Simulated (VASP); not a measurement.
**HC6: single point with LDA**

The system is HC6, a wire with vacuum.

```
CELL_PARAMETERS angstrom
4.88891 0.00000 0.00000
-1.22223 8.78428 0.00000
0.00000 0.00000 22.74730
ATOMIC_POSITIONS crystal
C 0.01936 0.07744 0.17585
C 0.51936 0.07744 0.17585
C 0.27420 0.09680 0.20595
C 0.77420 0.09680 0.20595
C 0.28388 0.13552 0.26617
C 0.78388 0.13552 0.26617
C 0.03862 0.15447 0.29549
C 0.53862 0.15447 0.29549
C 0.04882 0.19529 0.35836
C 0.54882 0.19529 0.35836
C 0.30311 0.21243 0.38454
C 0.80311 0.21243 0.38454
H 0.04882 0.04589 0.46060
H 0.04882 0.34468 0.46060
```

- Program: VASP 6.6.1
- Task: single point
- Functional: LDA
- Potentials or basis: VASP PAW LDA potentials, release 64 (C, H)
- Cutoff: 520 eV
- k mesh: 6 × 3 × 1
- Occupations: gaussian, width 0.1 eV
- Spin: no spin polarisation

```json
{"Largest force": "3.383 eV/Å", "Band gap on the k mesh": "0.04 eV"}
```

Forces on the atoms (eV/Å):
```
C   -0.012  0.458  1.912
C    0.021  0.518  1.795
C    0.059 -0.788 -3.129
C   -0.069 -0.888 -3.264
C    0.147  0.178  0.995
C   -0.144  0.313  1.113
C    0.031  0.363  0.963
C   -0.019  0.104  0.357
C   -0.029 -0.384 -1.411
C    0.024 -0.213 -0.862
C   -0.339 -0.473  1.676
C    0.506  1.234  1.914
H    0.662  1.036 -0.594
H   -0.840 -1.460 -1.465
```

Levels at points of the mesh, in eV from the valence-band top:
| k point | band 23 | band 24 | band 25 | band 26 | band 27 | band 28 |
| --- | --- | --- | --- | --- | --- | --- |
| (0.00, 0.00, 0.00) | -0.66 | -0.20 | -0.03 | 0.13 | 0.40 | 0.88 |
| (0.50, 0.00, 0.00) | -1.62 | -0.28 | 0.00 | 0.04 | 0.34 | 1.34 |

Wall time 15 min on 1 thread of Oxide Virtual Turin-like Processor, on a shared host, peak memory 0.73 GiB.

Caveat: the smearing spreads over this small gap.
